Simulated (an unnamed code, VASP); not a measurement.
## Al2Cu: VASP beside the unnamed code

```
Al Cu
1.0
    -3.02619    3.02619    2.44162
     3.02619   -3.02619    2.44162
     3.02619    3.02619   -2.44162
Al Cu
4 2
Direct
  0.13376 0.70397 0.78105
  0.69664 0.85650 0.46618
  0.79191 0.30854 0.18207
  0.34423 0.13897 0.49230
  0.86472 0.87217 0.10694
  0.16873 0.11985 0.97146
```

Change from the starting cell: all atoms moved at random, sigma 0.25 Å a component.

Alike in both runs: task single point; functional PBE; k mesh 10 × 10 × 10; occupations gaussian, width 0.15 eV; no spin polarisation.

```csv
,VASP,unnamed code
version,VASP 6.6.1,unnamed code
potentials or method,"VASP PAW PBE potentials, release 64 (Al, Cu)","scalar-relativistic, plane waves, PAW"
plane-wave cutoff (eV),600,420
valence electrons in the cell,34,50
```

```csv
,VASP,unnamed code,unnamed code less VASP
gap on the k mesh at the Fermi level (eV),none,none,-
rms of the force components (eV/Å),5.121,5.078,-0.0427
```

Atom by atom the forces differ by 0.049 eV/Å (rms over components). A gap of «none» marks a metal or a gap that the smearing closes. The functional is the same, so the differences come from potentials, cutoffs and numerics. VASP's potentials hold 34 valence electrons a cell and the unnamed code's 50, so a difference there can come from the potentials and not from the codes.

Time and hardware:

- unnamed code: 73 s of wall time on 2 threads of an Intel Xeon at 2.7 GHz, started by `dft run input.yaml --threads 2 --pin off --max-ram 5120MiB --backend cpu --events-out ev --progress --plain --runs-dir out`.

Each time is that of a single run on a shared host, so it is rough. A run may also have computed things that aren't shown. The unnamed code was a development build. These times show the scale of the cost.
